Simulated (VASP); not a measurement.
# YMnI5 (P4/mmm) in VASP: notebook

YMnI5 is run at these levels: PBE; tasks: single point, relaxation of cell and atoms.

All numbers are computed with VASP 6.6.1; they aren't measurements. Logs are shortened: lines on timing, memory, paths and dates and some standing lists are left out, and cuts for length are marked.

### Step 1. The cell of the first run

It takes space group P4/mmm (No. 123, tetragonal). The conventional cell has a = 5.175 Å, b = 5.175 Å, c = 8.828 Å, α = 90.00°, β = 90.00°, γ = 90.00°. Within 4.8 Å of Y (site symmetry 4/mmm) lie 12 I at 3.66 Å and 2 Mn at 4.41 Å. Mn (site symmetry 4/mmm) has 8 I at 3.17 Å within 4.2 Å. I (site symmetry 4/mmm) has 4 Y at 3.66 Å and 8 I at 3.66 Å within 4.8 Å. Within 4.2 Å of I (site symmetry 2mm) lie 2 Mn at 3.17 Å and 7 I at 3.65 to 3.66 Å and 2 Y at 3.66 Å.

The cell was generated, and may not be a known phase.

### Step 2. Single point, PBE, collinear spin, ferromagnetic start

The input, INCAR:

```
PREC = Accurate
ENCUT = 520
EDIFF = 1E-6
ISMEAR = 0
SIGMA = 0.1
LREAL = F
LASPH = T
NELM = 150
ALGO = Normal
ISIF = 2
LWAVE = F
LCHARG = F
ISPIN = 2
MAGMOM = 0 4.98 0 0 0 0 0
LORBIT = 11
LMAXMIX = 4
GGA = PE
NBANDS = 42
KPAR = 4
```

The input, KPOINTS:

```
Automatic mesh
0
Gamma
  8 8 4
```

The input, POSCAR:

```
YMnI5
1.0
    5.1746135277      0.0000000000      0.0000000000
    0.0000000000      5.1746135277      0.0000000000
    0.0000000000      0.0000000000      8.8281872956
Y Mn I
1 1 5
Direct
    0.0000000000      0.0000000000      0.0000000000
    0.0000000000      0.0000000000      0.5000000000
    0.5000000000      0.5000000000      0.0000000000
    0.5000000000      0.0000000000      0.7066789407
    0.0000000000      0.5000000000      0.7066789407
    0.5000000000      0.0000000000      0.2933210593
    0.0000000000      0.5000000000      0.2933210593
```

Potentials or basis: VASP PAW PBE potentials, release 64 (Y_sv, Mn_pv, I).

Launch:

```bash
$ cat potpaw_PBE.64/Y_sv/POTCAR potpaw_PBE.64/Mn_pv/POTCAR potpaw_PBE.64/I/POTCAR > POTCAR
$ mpirun -np 4 vasp_std > vasp.out
```

OUTCAR:

```text
PREC = Accurate
   ENCUT = 520
   EDIFF = 1E-6
   ISMEAR = 0
   LREAL = F
   LASPH = T
   NELM = 150
   ISIF = 2
   ISPIN = 2
   LORBIT = 11
   GGA = PE

 ion  position               nearest neighbor table
   1  0.000  0.000  0.000-   3 3.66   3 3.66   3 3.66   3 3.66   7 3.66   4 3.66   5 3.66   7 3.66
                             5 3.66   4 3.66   6 3.66   6 3.66
   2  0.000  0.000  0.500-   4 3.17   5 3.17   6 3.17   7 3.17   5 3.17   7 3.17   4 3.17   6 3.17

   3  0.500  0.500  0.000-   1 3.66   1 3.66   1 3.66   1 3.66
   4  0.500  0.000  0.707-   2 3.17   2 3.17   1 3.66   1 3.66
   5  0.000  0.500  0.707-   2 3.17   2 3.17   1 3.66   1 3.66
   6  0.500  0.000  0.293-   2 3.17   2 3.17   1 3.66   1 3.66
   7  0.000  0.500  0.293-   2 3.17   2 3.17   1 3.66   1 3.66

  LATTYP: Found a simple tetragonal cell.
 ALAT       =     5.1746135277
 C/A-ratio  =     1.7060573216

  Lattice vectors:

 A1 = (   5.1746135277,   0.0000000000,   0.0000000000)
 A2 = (   0.0000000000,   5.1746135277,   0.0000000000)
 A3 = (   0.0000000000,   0.0000000000,   8.8281872956)

Analysis of symmetry for initial positions (statically):
=====================================================================
 Subroutine PRICEL returns:
 Original cell was already a primitive cell.

 Routine SETGRP: Setting up the symmetry group for a
 simple tetragonal supercell.

 Subroutine GETGRP returns: Found 16 space group operations
 (whereof 16 operations were pure point group operations)
 out of a pool of 16 trial point group operations.

The static configuration has the point symmetry D_4h.

Analysis of symmetry for dynamics (positions and initial velocities):
=====================================================================
 Subroutine PRICEL returns:
 Original cell was already a primitive cell.

 Routine SETGRP: Setting up the symmetry group for a
 simple tetragonal supercell.

 Subroutine GETGRP returns: Found 16 space group operations
 (whereof 16 operations were pure point group operations)
 out of a pool of 16 trial point group operations.

The dynamic configuration has the point symmetry D_4h.

Analysis of structural, dynamic, and magnetic symmetry:
=====================================================================
 Subroutine PRICEL returns:
 Original cell was already a primitive cell.

 Routine SETGRP: Setting up the symmetry group for a
 simple tetragonal supercell.

 Subroutine GETGRP returns: Found 16 space group operations
 (whereof 16 operations were pure point group operations)
 out of a pool of 16 trial point group operations.

The overall configuration has the point symmetry D_4h.

 Subroutine INISYM returns: Found 16 space group operations
 (whereof 16 operations are pure point group operations),
 and found     1 'primitive' translations

----------------------------------------------------------------------------------------

                                     Primitive cell

  volume of cell :     236.3891

  direct lattice vectors                    reciprocal lattice vectors
     5.174613528  0.000000000  0.000000000     0.193251147  0.000000000  0.000000000
     0.000000000  5.174613528  0.000000000     0.000000000  0.193251147  0.000000000
     0.000000000  0.000000000  8.828187296     0.000000000  0.000000000  0.113273537

  length of vectors
     5.174613528  5.174613528  8.828187296     0.193251147  0.193251147  0.113273537

  position of ions in fractional coordinates (direct lattice)
     0.000000000  0.000000000  0.000000000
     0.000000000  0.000000000  0.500000000
     0.500000000  0.500000000  0.000000000
     0.500000000  0.000000000  0.706678941
     0.000000000  0.500000000  0.706678941
     0.500000000  0.000000000  0.293321059
     0.000000000  0.500000000  0.293321059

[... 60 lines left out ...]
  0.375000  0.125000  0.250000     16.000000
  0.500000  0.125000  0.250000      8.000000
 [... further k-points ...]
   k-points           NKPTS =     45   k-points in BZ     NKDIM =     45   number of bands    NBANDS=     42
   number of dos      NEDOS =    301   number of ions     NIONS =      7
   total plane-waves  NPLWV = 112000
   dimension x,y,z NGX =    40 NGY =   40 NGZ =   70
   dimension x,y,z NGXF=    80 NGYF=   80 NGZF=  140
   ions per type =               1   1   5
   NGX,Y,Z   is equivalent  to a cutoff of  12.85, 12.85, 13.18 a.u.
   NGXF,Y,Z  is equivalent  to a cutoff of  25.70, 25.70, 26.36 a.u.
 SYSTEM =  unknown system
   PREC   = accura    normal or accurate (medium, high low for compatibility)
   ISTART =      0    job   : 0-new  1-cont  2-samecut
   ICHARG =      2    charge: 1-file 2-atom 10-const
   ISPIN  =      2    spin polarized calculation?
   LNONCOLLINEAR =      F non collinear calculations
   LSORBIT =      F    spin-orbit coupling
   LASPH  =      T    aspherical Exc in radial PAW
   ENCUT  =  520.0 eV  38.22 Ry    6.18 a.u.   9.62  9.62 16.41*2*pi/ulx,y,z
   NELM   =    150;   NELMIN=  2; NELMDL= -5     # of ELM steps
   EDIFF  = 0.1E-05   stopping-criterion for ELM
   LREAL  =      F    real-space projection
   EDIFFG = 0.1E-04   stopping-criterion for IOM
   NSW    =      0    number of steps for IOM
   IBRION =     -1    ionic relax: 0-MD 1-quasi-New 2-CG
   NFREE  =      0    steps in history (QN), initial steepest desc. (CG)
   ISIF   =      2    stress and relaxation
   ISYM   =      2    0-nonsym 1-usesym 2-fastsym
   POTIM  = 0.5000    time-step for ionic-motion
   TEBEG  =    0.0;   TEEND  =   0.0 temperature during run
   PSTRESS=    0.0 pullay stress
   NELECT =      59.0000    total number of electrons
   NUPDOWN=      -1.0000    fix difference up-down
   EMIN   =  10.00;   EMAX   =-10.00  energy-range for DOS
   EFERMI =   0.00;   METHOD = LEGACY
   ISMEAR =     0;   SIGMA  =   0.10  broadening in eV -4-tet -1-fermi 0-gaus
   EFERMI_NEDOS =   21; number of points for ismear=-14 and -15
   IALGO  =     38    algorithm
   IMIX   =      4    mixing-type and parameters
     AMIX     =   0.40;   BMIX     =  1.00
     AMIX_MAG =   1.60;   BMIX_MAG =  1.00
  volume/ion in A,a.u.               =      33.77       227.89
  Fermi-wavevector in a.u.,A,eV,Ry     =   1.030741  1.947819 14.455208  1.062428
  Thomas-Fermi vector in A             =   2.164855
   LORBIT       =     11    0 simple, 1 ext, 2 COOP (PROOUT), +10 PAW based schemes
   GGA     = PE    functional components
   LHFCALC =     F    Hartree Fock is set to
   AEXX    =    0.0000 exact exchange contribution
   IVDW    =     0    specifies the selected vdW correction
   LEPSILON=     F    determine dielectric tensor
   LRPA    =     F    only Hartree local field effects (RPA)
 spin polarized calculation
 Gauss-broadening in eV      SIGMA  =   0.10
  energy-cutoff  :      520.00
  volume of cell :      236.39
 maximum number of plane-waves:      6440
 NGX is ok and might be reduce to    40

 number of electron      58.9999989 magnetization       5.0585513

 Free energy of the ion-electron system (eV)
  ---------------------------------------------------
  ext. energy  EPLUGINS =         0.00000000
  ---------------------------------------------------
  free energy    TOTEN  =       -24.60219620 eV

  energy without entropy =      -24.59335598  energy(sigma->0) =      -24.59777609

 E-fermi :   4.8767     XC(G=0):  -8.9820

 val. band max:        4.8728942746   @ k =   0.3750   0.3750   0.5000
 cond. band min:       4.9024454263   @ k =   0.1250   0.0000   0.0000
 fundamental gap:      0.0295511517
 Fermi energy:         4.8767326408

 spin component 1

 k-point     1 :       0.0000    0.0000    0.0000
  band No.  band energies     occupation
      1     -46.3857      1.00000
      2     -46.3644      1.00000
      3     -46.3644      1.00000
      4     -40.5311      1.00000
      5     -20.3686      1.00000
      6     -20.3684      1.00000
[... 1045 lines left out ...]
     40       8.7734      0.00000
     41       9.2691      0.00000

 [... further k-points ...]

 spin component 2

 k-point     1 :       0.0000    0.0000    0.0000
  band No.  band energies     occupation
      1     -41.7490      1.00000
      2     -41.7194      1.00000
      3     -41.7194      1.00000
      4     -40.4886      1.00000
      5     -20.3173      1.00000
      6     -20.3173      1.00000
[... 1045 lines left out ...]
     40       8.9208      0.00000
     41       9.5873      0.00000

 [... further k-points ...]

 [bands above 41 left out]

------------------------ aborting loop because EDIFF is reached ----------------------------------------

  FORCE on cell =-STRESS in cart. coord.  units (eV):
  Direction    XX          YY          ZZ          XY          YZ          ZX
  --------------------------------------------------------------------------------------
  -------------------------------------------------------------------------------------
  Total        0.0050471      0.0050471     -0.0298804      0.0000000      0.0000000     -0.0000000
  in kB        0.0342080      0.0342080     -0.2025208      0.0000000      0.0000000     -0.0000000
  external PRESSURE =      -0.0447016 kB  Pullay stress =       0.0000000 kB

 VOLUME and BASIS-vectors are now :
 -----------------------------------------------------------------------------
  energy-cutoff  :      520.00
  volume of cell :      236.39
      direct lattice vectors                 reciprocal lattice vectors
     5.174613528  0.000000000  0.000000000     0.193251147  0.000000000  0.000000000
     0.000000000  5.174613528  0.000000000     0.000000000  0.193251147  0.000000000
     0.000000000  0.000000000  8.828187296     0.000000000  0.000000000  0.113273537

 POSITION                                       TOTAL-FORCE (eV/Angst)
 -----------------------------------------------------------------------------------
      0.00000      0.00000      0.00000         0.000000     -0.000000     -0.000000
      0.00000      0.00000      4.41409         0.000000     -0.000000     -0.000000
      2.58731      2.58731      0.00000         0.000000     -0.000000     -0.000000
      2.58731      0.00000      6.23869        -0.000000      0.000000      0.000638
      0.00000      2.58731      6.23869         0.000000     -0.000000      0.000638
      2.58731      0.00000      2.58949         0.000000     -0.000000     -0.000638
      0.00000      2.58731      2.58949        -0.000000     -0.000000     -0.000638
 -----------------------------------------------------------------------------------
    total drift:                                0.000000     -0.000000      0.000000

  FREE ENERGIE OF THE ION-ELECTRON SYSTEM (eV)
  ---------------------------------------------------
  free  energy   TOTEN  =       -24.6021961992 eV

  energy  without entropy=      -24.5933559827  energy(sigma->0) =      -24.59777609

 total charge

# of ion       s       p       d       f       tot
--------------------------------------------------
    1        2.116   6.050   0.627   0.016   8.809
    2        0.176   6.078   4.917   0.000  11.171
    3        1.520   2.767   0.019   0.000   4.307
    4        1.523   2.753   0.021   0.000   4.296
    5        1.523   2.753   0.021   0.000   4.296
    6        1.523   2.753   0.021   0.000   4.296
    7        1.523   2.753   0.021   0.000   4.296
--------------------------------------------------
tot          9.904  25.908   5.646   0.016  41.473

 magnetization (x)

# of ion       s       p       d       f       tot
--------------------------------------------------
    1        0.014   0.009   0.064   0.001   0.088
    2        0.045   0.018   4.293   0.000   4.356
    3        0.001   0.017   0.001   0.000   0.019
    4        0.005   0.030   0.002   0.000   0.038
    5        0.005   0.030   0.002   0.000   0.038
    6        0.005   0.030   0.002   0.000   0.038
    7        0.005   0.030   0.002   0.000   0.038
--------------------------------------------------
tot          0.081   0.166   4.365   0.001   4.613
```

Run time: 5.6 min. Hardware: 4 MPI ranks of Intel Xeon Platinum 8259CL at 2.50GHz (Skylake/Cascade Lake), shared host; peak memory 0.91 GiB.

Results:

- Free energy: -24.6022 eV
- Pressure: 0.0 GPa
- Net moment: 5.06 μB per cell
- Site moments: Y +0.09; Mn +4.36; I +0.02, +0.04 (each value once) μB
- Valence electrons inside the program's atomic spheres: Y 8.81; Mn 11.17; I 4.31, 4.30 (each value once)

Levels at points of the mesh, in eV from the Fermi level:
Spin up:
```tsv
k point	band 30	band 31	band 32	band 33	band 34	band 35
(0.00, 0.00, 0.00)	-0.70	-0.67	-0.67	-0.43	0.34	0.42
(0.50, 0.00, 0.00)	-1.76	-1.47	-0.18	0.49	1.32	1.36
(0.50, 0.50, 0.00)	-0.59	-0.50	-0.12	0.15	0.77	0.84
(0.00, 0.00, 0.50)	-1.03	-0.39	-0.39	0.19	0.42	0.49
(0.50, 0.00, 0.50)	-1.27	-0.87	-0.56	0.84	1.02	1.20
(0.50, 0.50, 0.50)	-0.40	-0.09	0.11	0.47	0.72	0.87
```
Spin down:
```tsv
k point	band 24	band 25	band 26	band 27	band 28	band 29	band 30	band 31
(0.00, 0.00, 0.00)	-0.83	-0.71	-0.71	-0.66	-0.25	0.36	0.39	0.43
(0.50, 0.00, 0.00)	-2.03	-1.93	-1.68	-0.14	0.24	0.51	0.66	0.80
(0.50, 0.50, 0.00)	-0.83	-0.47	-0.20	-0.08	0.19	0.51	0.58	0.58
(0.00, 0.00, 0.50)	-0.98	-0.98	-0.50	-0.50	0.22	0.32	0.47	0.55
(0.50, 0.00, 0.50)	-1.88	-1.24	-0.83	-0.53	0.42	0.74	0.75	0.96
(0.50, 0.50, 0.50)	-0.76	-0.70	-0.04	0.15	0.41	0.57	0.88	0.88
```

Caveat: spin-orbit coupling is left out, which moves the levels of the heavy elements; semilocal functionals often make such compounds metallic where correlation or magnetic order opens a gap, which also shifts bond lengths.

(Part 1 of 2 ends here.)
